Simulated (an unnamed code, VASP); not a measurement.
Two plane-wave programs on Ga3As3CO

```
CELL_PARAMETERS angstrom
4.01370 0.00000 0.00000
0.00000 5.67623 0.00000
0.00000 0.00000 23.33527
ATOMIC_POSITIONS crystal
Ga 0.50000 0.50000 0.17141
Ga 0.00000 0.06538 0.26800
Ga 0.50000 0.48946 0.32285
As 0.00000 0.25000 0.17141
As 0.50000 0.81022 0.25049
As 0.00000 0.28876 0.35934
O 0.16667 0.62209 0.49647
C 0.16667 0.62209 0.54575
```

Alike in both runs: task single point; functional PBE; dispersion D3(BJ); k mesh 7 × 5 × 1; occupations gaussian, width 0.05 eV; no spin polarisation.

|  | VASP | unnamed code |
| --- | --- | --- |
| version | VASP 6.6.1 | unnamed code |
| potentials or method | VASP PAW PBE potentials, release 64 (Ga_d, As, O, C) | scalar-relativistic, plane waves, PAW |
| plane-wave cutoff (eV) | 520 | 420 |
| valence electrons in the cell | 64 | 94 |

The unnamed code gave:

```
gap on the k mesh at the Fermi level (eV) : 0.41
least direct gap on the mesh (eV)         : 0.75
rms of the force components (eV/Å)        : 0.543
```

Which values does VASP return?

gap on the k mesh at the Fermi level (eV): 0.40; least direct gap on the mesh (eV): 0.75; rms of the force components (eV/Å): 0.378.

VASP's potentials hold 64 valence electrons a cell and the unnamed code's 94, so a difference there can come from the potentials and not from the codes. The unnamed code's warnings: xc potential rough in thin density.

Noted on VASP's run: the standard files for N, O and F lose accuracy on very short bonds.

How long it took:

- unnamed code: 27 s of wall time on 2 threads of an Intel Xeon Platinum 8488C (Sapphire Rapids), started by `dft run input.yaml --threads 2 --pin off --max-ram 6144MiB --backend cpu --events-out ev --progress --plain --runs-dir out`.

Each run was timed once on a host shared with other jobs, which can slow it. A run may also have computed things that aren't shown. The unnamed code was a development build.
